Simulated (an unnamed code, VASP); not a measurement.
## Two plane-wave programs on Rh

```
Rh
1.0
     2.90080    0.00000    0.00000
    -1.45040    2.00589    0.00000
     0.00000    0.00000    8.98496
Rh
4
Direct
  0.00000 0.00000 0.00000
  0.33333 0.66667 0.25000
  0.00000 0.00000 0.50000
  0.66667 0.33333 0.75000
```

Change from the starting cell: strain +e along x and -e along y +0.1100, strain +e along z and -e/2 along x and y +0.0367.

Alike in both runs: task single point; functional LDA; k mesh 18 × 18 × 6; occupations gaussian, width 0.15 eV; no spin polarisation.

```csv
,VASP,unnamed code
version,VASP 6.6.1,unnamed code
potentials or method,"VASP PAW LDA potentials, release 64 (Rh_pv), cutoff 520 eV","scalar-relativistic, plane waves, PAW"
valence electrons in the cell,60,68
```

```tsv
	VASP	unnamed code	unnamed code less VASP
gap on the k mesh at the Fermi level (eV)	none	none	-
pressure (GPa)	17.6	16.5	-1.01
traceless stress, the component that is largest in VASP (GPa)	42.51	42.40	-0.110
rms of the force components (eV/Å)	0.213	0.210	-0.0025
```

LDA's correlation is that of Perdew and Zunger in VASP and of Perdew and Wang (1992) in the unnamed code. Atom by atom the forces differ by 0.003 eV/Å (rms over components). A gap of «none» marks a metal or a gap that the smearing closes. VASP's potentials hold 60 valence electrons a cell and the unnamed code's 68, so a difference there can come from the potentials and not from the codes.

How long it took:

|  | VASP | unnamed code |
| --- | --- | --- |
| wall time | not given | 34 s |
| run on | 1 core | 2 threads |
| processor | virtual AMD Turin | Arm Neoverse N1 |
| launch command | `mpirun -np 1 vasp_std > vasp.out` | `dft run input.yaml --threads 2 --pin off --max-ram 4096MiB --backend cpu --events-out ev --progress --plain --runs-dir out` |

Each time is that of a single run on a shared host, so it is rough. A time includes anything else that the run computed. The unnamed code was a development build.
